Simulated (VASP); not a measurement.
# BiAu2 (Fd-3m) in VASP: single point with LDA

Aim: the single point of BiAu2 with LDA.

Program: VASP 6.6.1. These are calculated values, not measurements. Logs are shortened: lines on timing, memory, paths and dates and some standing lists are left out, and cuts for length are marked.

### 1 The cell of the first run

The structure is cubic, space group Fd-3m (No. 227). Conventional cell: a = 7.900 Å, b = 7.900 Å, c = 7.900 Å, α = 90.00°, β = 90.00°, γ = 90.00°. Within 4.3 Å of Bi (site symmetry -43m) lie 12 Au at 3.28 Å and 4 Bi at 3.42 Å. Within 3.7 Å of Au (site symmetry -3m) lie 6 Au at 2.79 Å and 6 Bi at 3.28 Å.

### 2 Single point, LDA

The input, INCAR:

```
PREC     = Accurate       # precision mode
ENCUT    = 520            # plane-wave cutoff, eV
EDIFF    = 1E-6           # SCF threshold, eV
ISMEAR   = -5             # smearing method
SIGMA    = 0.1            # smearing width, eV
LREAL    = False          # projectors in reciprocal space
LASPH    = True           # aspherical terms in the spheres
NELM     = 80             # most SCF steps
ALGO     = Normal         # electronic algorithm
ISIF     = 2              # what is computed and relaxed
LWAVE    = False          # write WAVECAR
LCHARG   = False          # write CHGCAR
NBANDS   = 46             # bands
```

The input, KPOINTS:

```
Automatic mesh
0
Gamma
  6 6 6
```

The input, POSCAR:

```
BiAu2
1.0
    0.0000000000      3.9498070000      3.9498070000
    3.9498070000      0.0000000000      3.9498070000
    3.9498070000      3.9498070000      0.0000000000
Bi Au
2 4
Direct
    0.0000000000      0.0000000000      0.0000000000
    0.2500000000      0.2500000000      0.2500000000
    0.6250000000      0.6250000000      0.6250000000
    0.1250000000      0.6250000000      0.6250000000
    0.6250000000      0.6250000000      0.1250000000
    0.6250000000      0.1250000000      0.6250000000
```

Potentials or basis: VASP PAW LDA potentials, release 64 (Bi_d, Au).

Run with:

```console
cat potpaw_LDA.64/Bi_d/POTCAR potpaw_LDA.64/Au/POTCAR > POTCAR
mpirun -np 1 vasp_std > vasp.out
```

OUTCAR:

```text
PREC = Accurate
   ENCUT = 520
   EDIFF = 1E-6
   ISMEAR = -5
   LREAL = False
   LASPH = True
   NELM = 80
   ISIF = 2

 ion  position               nearest neighbor table
   1  0.000  0.000  0.000-   3 3.28   5 3.28   6 3.28   3 3.28   4 3.28   5 3.28   3 3.28   4 3.28
                             6 3.28   4 3.28   5 3.28   6 3.28   2 3.42   2 3.42   2 3.42   2 3.42
   2  0.250  0.250  0.250-   4 3.28   5 3.28   6 3.28   3 3.28   4 3.28   6 3.28   3 3.28   4 3.28
                             5 3.28   3 3.28   5 3.28   6 3.28   1 3.42   1 3.42   1 3.42   1 3.42
   3  0.625  0.625  0.625-   4 2.79   5 2.79   6 2.79   5 2.79   6 2.79   4 2.79   1 3.28   2 3.28
                             1 3.28   2 3.28   1 3.28   2 3.28
   4  0.125  0.625  0.625-   3 2.79   5 2.79   6 2.79   3 2.79   5 2.79   6 2.79   2 3.28   1 3.28
                             1 3.28   2 3.28   2 3.28   1 3.28
   5  0.625  0.625  0.125-   3 2.79   3 2.79   4 2.79   6 2.79   6 2.79   4 2.79   1 3.28   2 3.28
                             1 3.28   2 3.28   1 3.28   2 3.28
   6  0.625  0.125  0.625-   3 2.79   5 2.79   3 2.79   4 2.79   5 2.79   4 2.79   2 3.28   1 3.28
                             2 3.28   2 3.28   1 3.28   1 3.28

  LATTYP: Found a face centered cubic cell.
 ALAT       =     7.8996140000

  Lattice vectors:

 A1 = (   0.0000000000,   3.9498070000,   3.9498070000)
 A2 = (   3.9498070000,   0.0000000000,   3.9498070000)
 A3 = (   3.9498070000,   3.9498070000,   0.0000000000)

Analysis of symmetry for initial positions (statically):
=====================================================================
 Subroutine PRICEL returns:
 Original cell was already a primitive cell.

 Routine SETGRP: Setting up the symmetry group for a
 face centered cubic supercell.

 Subroutine GETGRP returns: Found 48 space group operations
 (whereof 24 operations were pure point group operations)
 out of a pool of 48 trial point group operations.

The static configuration has the point symmetry T_d .
 The point group associated with its full space group is O_h .

Analysis of symmetry for dynamics (positions and initial velocities):
=====================================================================
 Subroutine PRICEL returns:
 Original cell was already a primitive cell.

 Routine SETGRP: Setting up the symmetry group for a
 face centered cubic supercell.

 Subroutine GETGRP returns: Found 48 space group operations
 (whereof 24 operations were pure point group operations)
 out of a pool of 48 trial point group operations.

The dynamic configuration has the point symmetry T_d .
 The point group associated with its full space group is O_h .

 Subroutine INISYM returns: Found 48 space group operations
 (whereof 24 operations are pure point group operations),
 and found     1 'primitive' translations

----------------------------------------------------------------------------------------

                                     Primitive cell

  volume of cell :     123.2417

  direct lattice vectors                    reciprocal lattice vectors
     0.000000000  3.949807000  3.949807000    -0.126588464  0.126588464  0.126588464
     3.949807000  0.000000000  3.949807000     0.126588464 -0.126588464  0.126588464
     3.949807000  3.949807000  0.000000000     0.126588464  0.126588464 -0.126588464

  length of vectors
     5.585870628  5.585870628  5.585870628     0.219257651  0.219257651  0.219257651

  position of ions in fractional coordinates (direct lattice)
     0.000000000  0.000000000  0.000000000
     0.250000000  0.250000000  0.250000000
     0.625000000  0.625000000  0.625000000
     0.125000000  0.625000000  0.625000000
     0.625000000  0.625000000  0.125000000
     0.625000000  0.125000000  0.625000000

  ion indices of the primitive-cell ions
   primitive index   ion index
                 1           1
                 2           2
                 3           3
                 4           4
                 5           5
                 6           6

----------------------------------------------------------------------------------------

 KPOINTS: Automatic mesh

Automatic generation of k-mesh.
 Grid dimensions read from file:
 generate k-points for:    6    6    6

 Generating k-lattice:

  Cartesian coordinates                     Fractional coordinates (reciprocal lattice)
    -0.021098077  0.021098077  0.021098077     0.166666667  0.000000000  0.000000000
     0.021098077 -0.021098077  0.021098077     0.000000000  0.166666667  0.000000000
     0.021098077  0.021098077 -0.021098077     0.000000000  0.000000000  0.166666667

  Length of vectors
     0.036542942  0.036542942  0.036542942

  Shift w.r.t. Gamma in fractional coordinates (k-lattice)
     0.000000000  0.000000000  0.000000000

 TETIRR: Found     35 inequivalent tetrahedra from     1296

 Subroutine IBZKPT returns following result:
 ===========================================

 Found     16 irreducible k-points:

 Following reciprocal coordinates:
            Coordinates               Weight
  0.000000  0.000000  0.000000      1.000000
  0.166667  0.000000  0.000000      8.000000
  0.333333  0.000000  0.000000      8.000000
  0.500000  0.000000  0.000000      4.000000
  0.166667  0.166667  0.000000      6.000000
  0.333333  0.166667  0.000000     24.000000
[... 8 lines left out ...]
 -0.333333  0.333333  0.166667     24.000000
 -0.333333  0.500000  0.166667     12.000000
   k-points           NKPTS =     16   k-points in BZ     NKDIM =     16   number of bands    NBANDS=     46
   number of dos      NEDOS =    301   number of ions     NIONS =      6
   total plane-waves  NPLWV =  74088
   dimension x,y,z NGX =    42 NGY =   42 NGZ =   42
   dimension x,y,z NGXF=    84 NGYF=   84 NGZF=   84
   ions per type =               2   4
   NGX,Y,Z   is equivalent  to a cutoff of  12.50, 12.50, 12.50 a.u.
   NGXF,Y,Z  is equivalent  to a cutoff of  25.00, 25.00, 25.00 a.u.
 SYSTEM =  unknown system
   PREC   = accura    normal or accurate (medium, high low for compatibility)
   ISTART =      0    job   : 0-new  1-cont  2-samecut
   ICHARG =      2    charge: 1-file 2-atom 10-const
   ISPIN  =      1    spin polarized calculation?
   LNONCOLLINEAR =      F non collinear calculations
   LSORBIT =      F    spin-orbit coupling
   LASPH  =      T    aspherical Exc in radial PAW
   ENCUT  =  520.0 eV  38.22 Ry    6.18 a.u.  10.39 10.39 10.39*2*pi/ulx,y,z
   NELM   =     80;   NELMIN=  2; NELMDL= -5     # of ELM steps
   EDIFF  = 0.1E-05   stopping-criterion for ELM
   LREAL  =      F    real-space projection
   EDIFFG = 0.1E-04   stopping-criterion for IOM
   NSW    =      0    number of steps for IOM
   IBRION =     -1    ionic relax: 0-MD 1-quasi-New 2-CG
   NFREE  =      0    steps in history (QN), initial steepest desc. (CG)
   ISIF   =      2    stress and relaxation
   ISYM   =      2    0-nonsym 1-usesym 2-fastsym
   POTIM  = 0.5000    time-step for ionic-motion
   TEBEG  =    0.0;   TEEND  =   0.0 temperature during run
   PSTRESS=    0.0 pullay stress
   NELECT =      74.0000    total number of electrons
   NUPDOWN=      -1.0000    fix difference up-down
   EMIN   =  10.00;   EMAX   =-10.00  energy-range for DOS
   EFERMI =   0.00;   METHOD = LEGACY
   ISMEAR =    -5;   SIGMA  =   0.10  broadening in eV -4-tet -1-fermi 0-gaus
   EFERMI_NEDOS =   21; number of points for ismear=-14 and -15
   IALGO  =     38    algorithm
   IMIX   =      4    mixing-type and parameters
     AMIX     =   0.40;   BMIX     =  1.00
     AMIX_MAG =   1.60;   BMIX_MAG =  1.00
  volume/ion in A,a.u.               =      20.54       138.61
  Fermi-wavevector in a.u.,A,eV,Ry     =   1.381125  2.609947 25.953184  1.907505
  Thomas-Fermi vector in A             =   2.505938
   LORBIT       =      0    0 simple, 1 ext, 2 COOP (PROOUT), +10 PAW based schemes
   GGA     = CA    functional components
   LHFCALC =     F    Hartree Fock is set to
   AEXX    =    0.0000 exact exchange contribution
   IVDW    =     0    specifies the selected vdW correction
   LEPSILON=     F    determine dielectric tensor
   LRPA    =     F    only Hartree local field effects (RPA)
 non-spin polarized calculation
 Fermi weights with tetrahedron method with Bloechl corrections
  energy-cutoff  :      520.00
  volume of cell :      123.24
 maximum number of plane-waves:      3347
 NGX is ok and might be reduce to    42

 number of electron      73.9999993 magnetization

 Free energy of the ion-electron system (eV)
  ---------------------------------------------------
  ext. energy  EPLUGINS =         0.00000000
  ---------------------------------------------------
  free energy    TOTEN  =       -27.17195960 eV

  energy without entropy =      -27.17195960  energy(sigma->0) =      -27.17195960

 E-fermi :   9.2928     XC(G=0): -12.1701

 val. band max:        9.4319442049   @ k =  -0.3333   0.5000   0.1667
 cond. band min:       8.9620203306   @ k =  -0.1667   0.1667   0.0000
 fundamental gap:     -0.4699238743
 Fermi energy:         9.2928198545

 k-point     1 :       0.0000    0.0000    0.0000
  band No.  band energies     occupation
      1     -13.7496      2.00000
      2     -13.7496      2.00000
      3     -13.7496      2.00000
      4     -13.7302      2.00000
      5     -13.7302      2.00000
      6     -13.6544      2.00000
[... 38 lines left out ...]
     45      12.8960      0.00000
     46      17.0614      0.00000

 k-point     2 :       0.1667    0.0000    0.0000
  band No.  band energies     occupation
      1     -13.7534      2.00000
      2     -13.7534      2.00000
      3     -13.7470      2.00000
      4     -13.7250      2.00000
      5     -13.7250      2.00000
      6     -13.6612      2.00000
[... 38 lines left out ...]
     45      14.1086      0.00000
     46      15.8873      0.00000

 k-point     3 :       0.3333    0.0000    0.0000
  band No.  band energies     occupation
      1     -13.7574      2.00000
      2     -13.7574      2.00000
      3     -13.7427      2.00000
      4     -13.7186      2.00000
      5     -13.7186      2.00000
      6     -13.6680      2.00000
[... 38 lines left out ...]
     45      14.9293      0.00000
     46      16.2023      0.00000

 k-point     4 :       0.5000    0.0000    0.0000
  band No.  band energies     occupation
      1     -13.7584      2.00000
      2     -13.7584      2.00000
      3     -13.7412      2.00000
      4     -13.7168      2.00000
      5     -13.7168      2.00000
      6     -13.6701      2.00000
[... 528 lines left out ...]
     45      15.1225      0.00000
     46      15.6841      0.00000

 k-point    15 :      -0.3333    0.3333    0.1667
  band No.  band energies     occupation
      1     -13.7686      2.00000
      2     -13.7645      2.00000
      3     -13.7224      2.00000
      4     -13.7054      2.00000
      5     -13.6982      2.00000
      6     -13.6922      2.00000
[... 38 lines left out ...]
     45      15.4645      0.00000
     46      16.5567      0.00000

 k-point    16 :      -0.3333    0.5000    0.1667
  band No.  band energies     occupation
      1     -13.7672      2.00000
      2     -13.7672      2.00000
      3     -13.7140      2.00000
      4     -13.7140      2.00000
      5     -13.6933      2.00000
      6     -13.6933      2.00000
[... 38 lines left out ...]
     45      16.0365      0.00000
     46      16.0365      0.00000

------------------------ aborting loop because EDIFF is reached ----------------------------------------

  FORCE on cell =-STRESS in cart. coord.  units (eV):
  Direction    XX          YY          ZZ          XY          YZ          ZX
  --------------------------------------------------------------------------------------
  -------------------------------------------------------------------------------------
  Total       -0.5373025     -0.5373025     -0.5373025      0.0000000      0.0000000     -0.0000000
  in kB       -6.9850868     -6.9850868     -6.9850868      0.0000000      0.0000000     -0.0000000
  external PRESSURE =      -6.9850868 kB  Pullay stress =       0.0000000 kB

 VOLUME and BASIS-vectors are now :
 -----------------------------------------------------------------------------
  energy-cutoff  :      520.00
  volume of cell :      123.24
      direct lattice vectors                 reciprocal lattice vectors
     0.000000000  3.949807000  3.949807000    -0.126588464  0.126588464  0.126588464
     3.949807000  0.000000000  3.949807000     0.126588464 -0.126588464  0.126588464
     3.949807000  3.949807000  0.000000000     0.126588464  0.126588464 -0.126588464

 POSITION                                       TOTAL-FORCE (eV/Angst)
 -----------------------------------------------------------------------------------
      0.00000      0.00000      0.00000         0.000000      0.000000      0.000000
      1.97490      1.97490      1.97490        -0.000000     -0.000000     -0.000000
      4.93726      4.93726      4.93726        -0.000000     -0.000000      0.000000
      4.93726      2.96236      2.96236        -0.000000     -0.000000      0.000000
      2.96236      2.96236      4.93726        -0.000000     -0.000000      0.000000
      2.96236      4.93726      2.96236        -0.000000     -0.000000      0.000000
 -----------------------------------------------------------------------------------
    total drift:                                0.000000      0.000000      0.000000

  FREE ENERGIE OF THE ION-ELECTRON SYSTEM (eV)
  ---------------------------------------------------
  free  energy   TOTEN  =       -27.1719596035 eV

  energy  without entropy=      -27.1719596035  energy(sigma->0) =      -27.17195960
```

Run time: 1.8 min. Hardware: 1 thread of Intel Xeon Platinum 8259CL at 2.50GHz (Skylake/Cascade Lake), shared host; peak memory 0.25 GiB.

What came out:

| Item | Value |
| --- | --- |
| Free energy | -27.1720 eV |
| Pressure | -0.7 GPa |
| Band gap on the k mesh | zero (bands 37 and 38 overlap by 1.68 eV) |

Caveat: spin-orbit coupling is left out, which moves the levels of the heavy elements; tetrahedron occupations give inexact forces and stress in metals.
